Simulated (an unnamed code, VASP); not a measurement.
## CdS in VASP and in the unnamed code

```xyz
2
Lattice="0.0000 2.8785 2.8785 2.8785 0.0000 2.8785 2.8785 2.8785 0.0000" Properties=species:S:1:pos:R:3 pbc="T T T"
Cd    0.0000    0.0000    0.0000
S     4.3178    4.3178    4.3178
```

Alike in both runs: functional LDA; k mesh 8 × 8 × 8; occupations gaussian, width 0.02 eV; no spin polarisation.

The unnamed code relaxed the structure, and its values are those at the end. VASP's run is a single point on that final structure, the one shown.

```csv
,VASP,unnamed code
version,VASP 6.6.1,unnamed code
potentials or method,"VASP PAW LDA potentials, release 64 (Cd, S), cutoff 500 eV","scalar-relativistic, plane waves, PAW"
valence electrons in the cell,18,26
```

```tsv
	VASP	unnamed code	unnamed code less VASP
gap on the k mesh at the Fermi level (eV)	0.98	0.95	-0.030
least direct gap on the mesh (eV)	0.98	0.95	-0.030
pressure (GPa)	0.5	0.0	-0.53
```

LDA's correlation is that of Perdew and Zunger in VASP and of Perdew and Wang (1992) in the unnamed code. VASP's potentials hold 18 valence electrons a cell and the unnamed code's 26, so a difference there can come from the potentials and not from the codes.

Run times:

|  | VASP | unnamed code |
| --- | --- | --- |
| wall time | not given | 20 s |
| run on | 1 core | 2 threads |
| processor | Intel Xeon 8259CL | Intel Xeon at 2.6 GHz (Ice Lake) |
| launch command | `mpirun -np 1 vasp_std > vasp.out` | `dft run input.yaml --threads 2 --pin off --max-ram 6144MiB --backend cpu --events-out ev --progress --plain --runs-dir out` |

Each time is that of a single run on a host shared with other jobs, which can slow it. The unnamed code's time covers its whole relaxation, of 5 steps. The unnamed code was a development build.
